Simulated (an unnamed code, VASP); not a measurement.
**H: VASP beside the unnamed code**

```xyz
2
Lattice="-1.7540 1.7540 2.1720 1.7540 -1.7540 2.1720 1.7540 1.7540 -2.1720" Properties=species:S:1:pos:R:3 pbc="T T T"
H     0.0000    0.0000    3.9643
H     0.0000    0.0000    0.3796
```

Change from the starting cell: z stretched by -0.5 %, x and y held.

Alike in both runs: functional PBEsol; k mesh 10 × 10 × 10; no spin polarisation.

The unnamed code relaxed the structure, and its values are those at the end. VASP's run is a single point on that final structure, the one shown.

```csv
,VASP,unnamed code
version,VASP 6.6.1,unnamed code
potentials or method,"VASP PAW PBE potentials, release 64 (H), cutoff 500 eV","all-electron LAPW, scalar-relativistic"
occupations,"gaussian, width 0.01 eV",fixed
```

|  | VASP | unnamed code | unnamed code less VASP |
| --- | --- | --- | --- |
| gap on the k mesh at the Fermi level (eV) | 8.84 | 8.84 | +0.002 |
| pressure (GPa) | -0.2 | 0.0 | +0.20 |
| rms of the force components (eV/Å) | 0.004 | 0.000 | -0.0043 |

VASP's potentials were made for PBE, not for PBEsol. The unnamed code ran all-electron here, and VASP with PAW potentials.

Cost of the runs:

- unnamed code: 30 s of wall time on 1 thread of an Arm Neoverse V1, started by `dft run input.yaml --threads 1 --pin off --max-ram 3072MiB --backend cpu --events-out ev --progress --plain --runs-dir out`.

Each time is that of a single run on a shared host, so it is rough. The unnamed code's time covers its whole relaxation, of 3 steps. The unnamed code was a development build.
